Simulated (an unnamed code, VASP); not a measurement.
## ZrS2: VASP beside the unnamed code

Contents of POSCAR:

```
ZrS2
1.0
    3.8404368688      0.0000000000      0.0000000000
   -1.9202184344      3.1979960480      0.0000000000
    0.0000000000      0.0000000000     30.4369424968
Zr S
1 2
Direct
    0.0000000000      0.0000000000      0.2956933010
    0.3358050545      0.6716101090      0.3417066872
    0.6641949455      0.3283898910      0.2496799148
```

The input INCAR.step1:

```
PREC = Accurate ; ENCUT = 440
ISMEAR = 0 ; SIGMA = 0.01
LREAL = F ; LASPH = T
NELM = 120 ; LDIPOL = T
IDIPOL = 3 ; DIPOL = 0.5 0.5 0.296
NBANDS = 19 ; GGA = PE
ALGO = Normal ; EDIFF = 1E-5
LWAVE = T ; LCHARG = F
GGA_COMPAT = F ; NELMDL = -8
```

INCAR.step2

```
PREC = Accurate ; ENCUT = 440
EDIFF = 1E-6 ; ISMEAR = 0
SIGMA = 0.01 ; LREAL = F
LASPH = T ; NELM = 120
ALGO = Normal ; ISIF = 2
LWAVE = F ; LCHARG = T
LDIPOL = T ; IDIPOL = 3
DIPOL = 0.5 0.5 0.296 ; METAGGA = R2SCAN
LMIXTAU = T ; LELF = T
LVHAR = T ; LVACPOTAV = T
NBANDS = 19 ; ISTART = 1
GGA_COMPAT = F
```

File KPOINTS:

```
Automatic mesh
0
Gamma
  12 12 1
```

Input for the unnamed code:

```yaml
crystal:
  lattice:
    - [3.8404368688, 0.0, 0.0]
    - [-1.9202184344, 3.197996048, 0.0]
    - [0.0, 0.0, 30.4369424968]
  atoms:
    - { symbol: Zr, position: [0.0, 0.0, 0.295693301] }
    - { symbol: S, position: [0.3358050545, 0.671610109, 0.3417066872] }
    - { symbol: S, position: [0.6641949455, 0.328389891, 0.2496799148] }
  periodic: [true, true, false]
kpoints:
  mp_grid: { grid: [12, 12, 1] }
  band_path:
    path: [[0.0, 0.0, 0.0], [0.5, 0.0, 0.0], [0.3333333333, 0.3333333333, 0.0]]
    npoints: 1
hamiltonian:
  xc: r2scan
scf:
  occupations: { method: fixed }
  n_extra_bands: 4
output:
  forces: true
  stress: true
  eigenvalues: true
  write_density: true
  write_potential: true
  elf: true
  volumetric_format: npy
```

Change from the starting cell: uniaxial_x strain +4.0%.

Alike in both runs: task single point; functional r2SCAN; k mesh 12 × 12 × 1; no spin polarisation.

|  | VASP | unnamed code |
| --- | --- | --- |
| version | VASP 6.6.1 | unnamed code |
| potentials or method | VASP PAW PBE potentials, release 64 (Zr_sv, S) | plane waves, PAW |
| plane-wave cutoff (eV) | 440 | 500 |
| occupations | gaussian, width 0.01 eV | fixed |
| valence electrons in the cell | 24 | 24 |

```tsv
	VASP	unnamed code	unnamed code less VASP
gap on the k mesh at the Fermi level (eV)	1.68	1.68	+0.003
rms of the force components (eV/Å)	0.004	0.002	-0.0017
```

VASP's potentials were made for PBE, not for r2SCAN. Atom by atom the forces differ by 0.002 eV/Å (rms over components). The unnamed code's warnings: xc potential rough in thin density.

Cost of the runs:

- unnamed code: 20 s of wall time on 2 threads of an AMD EPYC 7R13 (Zen 3), started by `dft run input.yaml --threads 2 --pin off --max-ram 20275MiB --backend cpu --events-out ev --progress --plain --runs-dir out`.

Each time is that of a single run on a host shared with other jobs, which can slow it. A time includes anything else that the run computed. The unnamed code was a development build.
